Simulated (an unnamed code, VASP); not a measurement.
**One calculation of FeNi3, two programs**

Contents of INCAR:

```
PREC     = Accurate       # precision mode
ENCUT    = 520            # plane-wave cutoff, eV
EDIFF    = 1E-7           # SCF threshold, eV
ISMEAR   = 0              # smearing method
SIGMA    = 0.1            # smearing width, eV
LREAL    = F              # projectors in reciprocal space
LASPH    = T              # aspherical terms in the spheres
NELM     = 150            # most SCF steps
ALGO     = Normal         # electronic algorithm
ISIF     = 2              # what is computed and relaxed
LWAVE    = F              # write WAVECAR
LCHARG   = T              # write CHGCAR
ISPIN    = 2              # spin polarisation
MAGMOM   = 4 -2 -2 -2     # initial moments
LORBIT   = 11             # projections on sites
LMAXMIX  = 4              # l up to which the mixer works
GGA      = PS             # functional
LVHAR    = T            
NBANDS   = 31             # bands
KPAR     = 4
```

Contents of KPOINTS:

```
Automatic mesh
0
Gamma
  16 16 16
```

Contents of POSCAR:

```
FeNi3
1.0
   -1.7669790000      1.7669790000      3.5395920000
    1.7669790000     -1.7669790000      3.5395920000
    1.7669790000      1.7669790000     -3.5395920000
Fe Ni
1 3
Direct
    0.0000000000      0.0000000000      0.0000000000
    0.5000000000      0.5000000000      0.0000000000
    0.7500000000      0.2500000000      0.5000000000
    0.2500000000      0.7500000000      0.5000000000
```

Input for the unnamed code:

```yaml
crystal:
  lattice:
    - [-1.766979, 1.766979, 3.539592]
    - [1.766979, -1.766979, 3.539592]
    - [1.766979, 1.766979, -3.539592]
  atoms:
    - { symbol: Fe, position: [0.0, 0.0, 0.0], spin: 4.0 }
    - { symbol: Ni, position: [0.5, 0.5, 0.0], spin: -2.0 }
    - { symbol: Ni, position: [0.75, 0.25, 0.5], spin: -2.0 }
    - { symbol: Ni, position: [0.25, 0.75, 0.5], spin: -2.0 }
basis:
  ecutwfc: 420
kpoints:
  mp_grid: { grid: [16, 16, 16] }
hamiltonian:
  xc: pbesol
scf:
  occupations: { method: gaussian, width: 0.1 }
  lower_state_search: "off"
output:
  forces: true
  stress: true
  eigenvalues: true
  populations: true
magnetization:
  spin_polarized: true
```

Alike in both runs: task single point; functional PBEsol; k mesh 16 × 16 × 16; occupations gaussian, width 0.1 eV; collinear spin.

|  | VASP | unnamed code |
| --- | --- | --- |
| version | VASP 6.6.1 | unnamed code |
| potentials or method | VASP PAW PBE potentials, release 64 (Fe, Ni) | scalar-relativistic, plane waves, PAW |
| plane-wave cutoff (eV) | 520 | 420 |
| valence electrons in the cell | 38 | 70 |

VASP gave:

```
gap on the k mesh at the Fermi level (eV)                     : none
pressure (GPa)                                                : -8.5
traceless stress, the component that is largest in VASP (GPa) : -0.15
net moment per atom (μB)                                      : 1.14
size of the moment on the site where the two differ most (μB) : 0.59
```

Problem. Which values does the unnamed code return?

Solution. gap on the k mesh at the Fermi level (eV): none; pressure (GPa): -8.6; traceless stress, the component that is largest in VASP (GPa): -0.16; net moment per atom (μB): 1.15; size of the moment on the site where the two differ most (μB): 0.65.

VASP's potentials were made for PBE, not for PBEsol. Site moments also hang on the region over which each program counts them. A gap of «none» marks a metal or a gap that the smearing closes. VASP's potentials hold 38 valence electrons a cell and the unnamed code's 70, so a difference there can come from the potentials and not from the codes. The unnamed code's warnings: seeded moment not kept.

Time and hardware:

- unnamed code: 136 s of wall time on 1 thread of an Arm Neoverse V2, started by `dft run input.yaml --threads 1 --pin off --max-ram 2560MiB --backend cpu --events-out ev --progress --plain --runs-dir out`.

Each run was timed once on a shared host, so it is rough. A run may also have computed things that aren't shown. The unnamed code was a development build.
